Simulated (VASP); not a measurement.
# C (P6_3/mmc) in VASP: further runs

Runs on C. Level: revPBE. Tasks: single point.

All numbers are computed with VASP 6.6.1; they aren't measurements. Logs are shortened: lines on timing, memory, paths and dates and some standing lists are left out, and cuts for length are marked.

### 1 The cell of the first run

It takes space group P6_3/mmc (No. 194, hexagonal). The conventional cell has a = 2.471 Å, b = 2.471 Å, c = 12.103 Å, α = 90.00°, β = 90.00°, γ = 120.00°. Within 2.0 Å of C (site symmetry 3m) lie 4 C at 1.51 Å. C (site symmetry 3m) has 4 C at 1.51 Å within 2.0 Å. Within 2.0 Å of C (site symmetry 3m) lie 4 C at 1.51 Å.

### 2 Single point, revPBE

INCAR

```
SYSTEM = C
  ALGO = Normal
  EDIFF = 1E-6
  ENCUT = 520
  GGA = RE
  ISIF = 2
  ISMEAR = -1
  LASPH = .TRUE.
  LCHARG = .TRUE.
  LELF = .TRUE.
  LREAL = .FALSE.
  LVHAR = .TRUE.
  LWAVE = .FALSE.
  NBANDS = 36
  NELM = 100
  PREC = Accurate
  SIGMA = 0.05
```

KPOINTS

```
k-points
0
G
  12 12 3
  0 0 0
```

POSCAR

```
C
1.0
    2.4706141248      0.0000000000      0.0000000000
   -1.2353070624      2.1396145950      0.0000000000
    0.0000000000      0.0000000000     12.1034720835
C
12
Direct
    0.6666666667      0.3333333333      0.3541700000
    0.3333333333      0.6666666667      0.8541700000
    0.6666666667      0.3333333333      0.1458300000
    0.3333333333      0.6666666667      0.6458300000
    0.6666666667      0.3333333333      0.4791700000
    0.3333333333      0.6666666667      0.9791700000
    0.6666666667      0.3333333333      0.0208300000
    0.3333333333      0.6666666667      0.5208300000
    0.0000000000      0.0000000000      0.8125000000
    0.0000000000      0.0000000000      0.3125000000
    0.0000000000      0.0000000000      0.6875000000
    0.0000000000      0.0000000000      0.1875000000
```

Potentials or basis: VASP PAW PBE potentials, release 64 (C).

Command:

```console
cat potpaw_PBE.64/C/POTCAR > POTCAR
mpirun -np 1 vasp_std > vasp.out
```

OUTCAR:

```text
SYSTEM = C
   EDIFF = 1E-6
   ENCUT = 520
   GGA = RE
   ISIF = 2
   ISMEAR = -1
   LASPH = .TRUE.
   LREAL = .FALSE.
   NELM = 100
   PREC = Accurate

 ion  position               nearest neighbor table
   1  0.667  0.333  0.354-   5 1.51  10 1.51  10 1.51  10 1.51
   2  0.333  0.667  0.854-   6 1.51   9 1.51   9 1.51   9 1.51
   3  0.667  0.333  0.146-   7 1.51  12 1.51  12 1.51  12 1.51
   4  0.333  0.667  0.646-   8 1.51  11 1.51  11 1.51  11 1.51
   5  0.667  0.333  0.479-   8 1.51   8 1.51   8 1.51   1 1.51
   6  0.333  0.667  0.979-   7 1.51   7 1.51   7 1.51   2 1.51
   7  0.667  0.333  0.021-   6 1.51   6 1.51   6 1.51   3 1.51
   8  0.333  0.667  0.521-   5 1.51   5 1.51   5 1.51   4 1.51
   9  0.000  0.000  0.812-  11 1.51   2 1.51   2 1.51   2 1.51
  10  0.000  0.000  0.312-  12 1.51   1 1.51   1 1.51   1 1.51
  11  0.000  0.000  0.688-   9 1.51   4 1.51   4 1.51   4 1.51
  12  0.000  0.000  0.188-  10 1.51   3 1.51   3 1.51   3 1.51

  LATTYP: Found a hexagonal cell.
 ALAT       =     2.4706141248
 C/A-ratio  =     4.8989730780

  Lattice vectors:

 A1 = (   2.4706141248,   0.0000000000,   0.0000000000)
 A2 = (  -1.2353070624,   2.1396145950,   0.0000000000)
 A3 = (   0.0000000000,   0.0000000000,  12.1034720835)

Analysis of symmetry for initial positions (statically):
=====================================================================
 Subroutine PRICEL returns:
 Original cell was already a primitive cell.

 Routine SETGRP: Setting up the symmetry group for a
 hexagonal supercell.

 Subroutine GETGRP returns: Found 24 space group operations
 (whereof 12 operations were pure point group operations)
 out of a pool of 24 trial point group operations.

The static configuration has the point symmetry D_3d.
 The point group associated with its full space group is D_6h.

Analysis of symmetry for dynamics (positions and initial velocities):
=====================================================================
 Subroutine PRICEL returns:
 Original cell was already a primitive cell.

 Routine SETGRP: Setting up the symmetry group for a
 hexagonal supercell.

 Subroutine GETGRP returns: Found 24 space group operations
 (whereof 12 operations were pure point group operations)
 out of a pool of 24 trial point group operations.

The dynamic configuration has the point symmetry D_3d.
 The point group associated with its full space group is D_6h.

 Subroutine INISYM returns: Found 24 space group operations
 (whereof 12 operations are pure point group operations),
 and found     1 'primitive' translations

----------------------------------------------------------------------------------------

                                     Primitive cell

  volume of cell :      63.9809

  direct lattice vectors                    reciprocal lattice vectors
     2.470614125  0.000000000  0.000000000     0.404757663  0.233686946  0.000000000
    -1.235307062  2.139614595  0.000000000     0.000000000  0.467373892  0.000000000
     0.000000000  0.000000000 12.103472083     0.000000000  0.000000000  0.082620920

  length of vectors
     2.470614125  2.470614125 12.103472083     0.467373892  0.467373892  0.082620920

  position of ions in fractional coordinates (direct lattice)
     0.666666667  0.333333333  0.354170000
     0.333333333  0.666666667  0.854170000
     0.666666667  0.333333333  0.145830000
     0.333333333  0.666666667  0.645830000
     0.666666667  0.333333333  0.479170000
     0.333333333  0.666666667  0.979170000
     0.666666667  0.333333333  0.020830000
     0.333333333  0.666666667  0.520830000
     0.000000000  0.000000000  0.812500000
     0.000000000  0.000000000  0.312500000
     0.000000000  0.000000000  0.687500000
     0.000000000  0.000000000  0.187500000

  ion indices of the primitive-cell ions
   primitive index   ion index
                 1           1
                 2           2
                 3           3
                 4           4
                 5           5
                 6           6
                 7           7
                 8           8
                 9           9
                10          10
                11          11
                12          12

----------------------------------------------------------------------------------------

 KPOINTS: k-points

Automatic generation of k-mesh.
 Grid dimensions read from file:
 generate k-points for:   12   12    3

 Generating k-lattice:

  Cartesian coordinates                     Fractional coordinates (reciprocal lattice)
     0.033729805  0.019473912  0.000000000     0.083333333 -0.000000000  0.000000000
     0.000000000  0.038947824  0.000000000     0.000000000  0.083333333  0.000000000
     0.000000000  0.000000000  0.027540307     0.000000000  0.000000000  0.333333333

  Length of vectors
     0.038947824  0.038947824  0.027540307

  Shift w.r.t. Gamma in fractional coordinates (k-lattice)
     0.000000000  0.000000000  0.000000000

 Subroutine IBZKPT returns following result:
 ===========================================

 Found     38 irreducible k-points:

 Following reciprocal coordinates:
            Coordinates               Weight
  0.000000  0.000000  0.000000      1.000000
  0.083333 -0.000000  0.000000      6.000000
  0.166667  0.000000  0.000000      6.000000
  0.250000  0.000000  0.000000      6.000000
  0.333333  0.000000  0.000000      6.000000
  0.416667 -0.000000  0.000000      6.000000
[... 16 lines left out ...]
  0.250000  0.000000  0.333333     12.000000
  0.333333  0.000000  0.333333     12.000000
 [... further k-points ...]
   k-points           NKPTS =     38   k-points in BZ     NKDIM =     38   number of bands    NBANDS=     36
   number of dos      NEDOS =    301   number of ions     NIONS =     12
   total plane-waves  NPLWV =  29160
   dimension x,y,z NGX =    18 NGY =   18 NGZ =   90
   dimension x,y,z NGXF=    36 NGYF=   36 NGZF=  180
   ions per type =              12
   NGX,Y,Z   is equivalent  to a cutoff of  12.11, 12.11, 12.36 a.u.
   NGXF,Y,Z  is equivalent  to a cutoff of  24.22, 24.22, 24.72 a.u.
 SYSTEM =  C
   PREC   = accura    normal or accurate (medium, high low for compatibility)
   ISTART =      0    job   : 0-new  1-cont  2-samecut
   ICHARG =      2    charge: 1-file 2-atom 10-const
   ISPIN  =      1    spin polarized calculation?
   LNONCOLLINEAR =      F non collinear calculations
   LSORBIT =      F    spin-orbit coupling
   LASPH  =      T    aspherical Exc in radial PAW
   ENCUT  =  520.0 eV  38.22 Ry    6.18 a.u.   4.59  4.59 22.50*2*pi/ulx,y,z
   NELM   =    100;   NELMIN=  2; NELMDL= -5     # of ELM steps
   EDIFF  = 0.1E-05   stopping-criterion for ELM
   LREAL  =      F    real-space projection
   EDIFFG = 0.1E-04   stopping-criterion for IOM
   NSW    =      0    number of steps for IOM
   IBRION =     -1    ionic relax: 0-MD 1-quasi-New 2-CG
   NFREE  =      0    steps in history (QN), initial steepest desc. (CG)
   ISIF   =      2    stress and relaxation
   ISYM   =      2    0-nonsym 1-usesym 2-fastsym
   POTIM  = 0.5000    time-step for ionic-motion
   TEBEG  =    0.0;   TEEND  =   0.0 temperature during run
   PSTRESS=    0.0 pullay stress
   NELECT =      48.0000    total number of electrons
   NUPDOWN=      -1.0000    fix difference up-down
   EMIN   =  10.00;   EMAX   =-10.00  energy-range for DOS
   EFERMI =   0.00;   METHOD = LEGACY
   ISMEAR =    -1;   SIGMA  =   0.05  broadening in eV -4-tet -1-fermi 0-gaus
   EFERMI_NEDOS =   21; number of points for ismear=-14 and -15
   IALGO  =     38    algorithm
   IMIX   =      4    mixing-type and parameters
     AMIX     =   0.40;   BMIX     =  1.00
     AMIX_MAG =   1.60;   BMIX_MAG =  1.00
  volume/ion in A,a.u.               =       5.33        35.98
  Fermi-wavevector in a.u.,A,eV,Ry     =   1.487551  2.811063 30.107066  2.212807
  Thomas-Fermi vector in A             =   2.600697
   LORBIT       =      0    0 simple, 1 ext, 2 COOP (PROOUT), +10 PAW based schemes
   GGA     = RE    functional components
   LHFCALC =     F    Hartree Fock is set to
   AEXX    =    0.0000 exact exchange contribution
   IVDW    =     0    specifies the selected vdW correction
   LEPSILON=     F    determine dielectric tensor
   LRPA    =     F    only Hartree local field effects (RPA)
 non-spin polarized calculation
  energy-cutoff  :      520.00
  volume of cell :       63.98
 maximum number of plane-waves:      1746
   NGX =  9   NGY =  9   NGZ = 45

 number of electron      47.9999988 magnetization

 Free energy of the ion-electron system (eV)
  ---------------------------------------------------
  ext. energy  EPLUGINS =         0.00000000
  ---------------------------------------------------
  free energy    TOTEN  =      -103.59495963 eV

  energy without entropy =     -103.59495963  energy(sigma->0) =     -103.59495963

 E-fermi :  11.8257     XC(G=0): -13.5073

 val. band max:       10.8421293761   @ k =   0.0000   0.0000   0.0000
 cond. band min:      15.3736445454   @ k =   0.4167  -0.0000   0.0000
 fundamental gap:      4.5315151693
 Fermi energy:        11.8256502727

 k-point     1 :       0.0000    0.0000    0.0000
  band No.  band energies     occupation
      1     -11.6614      2.00000
      2     -10.8835      2.00000
      3     -10.8353      2.00000
      4      -8.5118      2.00000
      5      -8.4873      2.00000
      6      -5.5067      2.00000
[... 28 lines left out ...]
     35      19.0264      0.00000
     36      19.4035      0.00000

 k-point     2 :       0.0833   -0.0000    0.0000
  band No.  band energies     occupation
      1     -11.4832      2.00000
      2     -10.7068      2.00000
      3     -10.6580      2.00000
      4      -8.3399      2.00000
      5      -8.3148      2.00000
      6      -5.3493      2.00000
[... 28 lines left out ...]
     35      19.6212      0.00000
     36      19.7087      0.00000
[... 817 lines left out ...]
     35      21.0619      0.00000
     36      21.3853      0.00000

 k-point    24 :       0.3333    0.0000    0.3333
  band No.  band energies     occupation
      1      -8.7664      2.00000
      2      -8.5069      2.00000
      3      -7.4764      2.00000
      4      -6.7196      2.00000
      5      -4.7896      2.00000
      6      -3.7224      2.00000
[... 28 lines left out ...]
     35      20.4919      0.00000
     36      21.2172      0.00000

 [... further k-points ...]
[... 5 lines left out ...]
  --------------------------------------------------------------------------------------
  -------------------------------------------------------------------------------------
  Total       14.0897678     14.0897678     17.9186735      0.0000000      0.0000000      0.0000000
  in kB      352.8287575    352.8287575    448.7102544      0.0000000      0.0000000      0.0000000
  external PRESSURE =     384.7892564 kB  Pullay stress =       0.0000000 kB

 VOLUME and BASIS-vectors are now :
 -----------------------------------------------------------------------------
  energy-cutoff  :      520.00
  volume of cell :       63.98
      direct lattice vectors                 reciprocal lattice vectors
     2.470614125  0.000000000  0.000000000     0.404757663  0.233686946  0.000000000
    -1.235307062  2.139614595  0.000000000     0.000000000  0.467373892  0.000000000
     0.000000000  0.000000000 12.103472083     0.000000000  0.000000000  0.082620920

 POSITION                                       TOTAL-FORCE (eV/Angst)
 -----------------------------------------------------------------------------------
      1.23531      0.71320      4.28669        -0.000000     -0.000000      0.349105
     -0.00000      1.42641     10.33842         0.000000     -0.000000      0.349105
      1.23531      0.71320      1.76505        -0.000000      0.000000     -0.349105
     -0.00000      1.42641      7.81679         0.000000      0.000000     -0.349105
      1.23531      0.71320      5.79962        -0.000000     -0.000000     -0.028577
     -0.00000      1.42641     11.85136         0.000000      0.000000     -0.028577
      1.23531      0.71320      0.25212        -0.000000     -0.000000      0.028577
     -0.00000      1.42641      6.30385         0.000000      0.000000      0.028577
      0.00000      0.00000      9.83407         0.000000     -0.000000      0.367866
      0.00000      0.00000      3.78234        -0.000000      0.000000      0.367866
      0.00000      0.00000      8.32114        -0.000000     -0.000000     -0.367866
      0.00000      0.00000      2.26940         0.000000      0.000000     -0.367866
 -----------------------------------------------------------------------------------
    total drift:                                0.000000     -0.000000      0.000000

  FREE ENERGIE OF THE ION-ELECTRON SYSTEM (eV)
  ---------------------------------------------------
  free  energy   TOTEN  =      -103.5949596346 eV

  energy  without entropy=     -103.5949596345  energy(sigma->0) =     -103.59495963
```

Run time: 58 s. Hardware: 1 thread of AMD EPYC 7R13 (Zen 3), shared host; peak memory 0.16 GiB.

Results:

```yaml
Free_energy: -103.5950 eV
Pressure: 38.5 GPa
Largest_force: 0.368 eV/Å
Band_gap_on_the_k_mesh: 4.53 eV (least direct gap 5.44 eV)
```

Forces in eV/Å, atoms in the order of the input:
```
C    0.000  0.000  0.349
C    0.000  0.000  0.349
C    0.000  0.000 -0.349
C    0.000  0.000 -0.349
C    0.000  0.000 -0.029
C    0.000  0.000 -0.029
C    0.000  0.000  0.029
C    0.000  0.000  0.029
C    0.000  0.000  0.368
C    0.000  0.000  0.368
C    0.000  0.000 -0.368
C    0.000  0.000 -0.368
```

Stress tensor (GPa, compression positive):
```
35.28  0.00  0.00
 0.00 35.28  0.00
 0.00  0.00 44.87
```

Caveat: the stress differs along the axes, from 35 to 45 GPa; the PAW data sets were made with another functional, which shifts forces and pressure a little. A k mesh can miss the band edges.

### 3 Single point, revPBE

This run uses another cell than the first one, of 5.45 Å³/atom.

INCAR

```
PREC = Accurate
ENCUT = 520
EDIFF = 1E-7
ISMEAR = -1
SIGMA = 0.05
LREAL = False
LASPH = True
NELM = 80
ALGO = Normal
ISIF = 2
LWAVE = False
LCHARG = True
GGA = RE
LELF = True
LVHAR = True
NBANDS = 36
```

KPOINTS

```
Automatic mesh
0
Gamma
  12 12 3
```

Edit POSCAR of step 2 so:

```diff
@@ -2,5 +2,5 @@
 1.0
-    2.4706141248      0.0000000000      0.0000000000
-   -1.2353070624      2.1396145950      0.0000000000
-    0.0000000000      0.0000000000     12.1034720835
+    2.4880133891      0.0000000000      0.0000000000
+   -1.2440066945      2.1546827999      0.0000000000
+    0.0000000000      0.0000000000     12.1887106107
 C
```

Potentials or basis: VASP PAW PBE potentials, release 64 (C).

Command:

```console
cat potpaw_PBE.64/C/POTCAR > POTCAR
mpirun -np 1 vasp_std > vasp.out
```

Run time: 75 s. Hardware: 1 thread of AMD EPYC 7R13 (Zen 3), shared host; peak memory 0.18 GiB.

Results (log left out):

```yaml
Free_energy: -103.8752 eV
Pressure: 27.1 GPa
Largest_force: 0.355 eV/Å
Band_gap_on_the_k_mesh: 4.48 eV (least direct gap 5.39 eV)
```

Forces in eV/Å, atoms in the order of the input:
```
C    0.000  0.000  0.335
C    0.000  0.000  0.335
C    0.000  0.000 -0.335
C    0.000  0.000 -0.335
C    0.000  0.000 -0.028
C    0.000  0.000 -0.028
C    0.000  0.000  0.028
C    0.000  0.000  0.028
C    0.000  0.000  0.355
C    0.000  0.000  0.355
C    0.000  0.000 -0.355
C    0.000  0.000 -0.355
```

Stress tensor (GPa, compression positive):
```
24.07  0.00  0.00
 0.00 24.07  0.00
 0.00  0.00 33.14
```

Levels at points of the mesh, in eV from the valence-band top:
```
           k point  band 21  band 22  band 23  band 24  band 25  band 26  band 27  band 28
(0.00, 0.00, 0.00)    -1.03    -0.16     0.00     0.00     5.39     5.39     5.78     6.50
(0.50, 0.00, 0.00)    -4.24    -4.23    -3.79    -3.01     4.60     5.19     5.34     5.73
```

Caveat: the stress differs along the axes, from 24 to 33 GPa; the PAW data sets were made with another functional, which shifts forces and pressure a little.
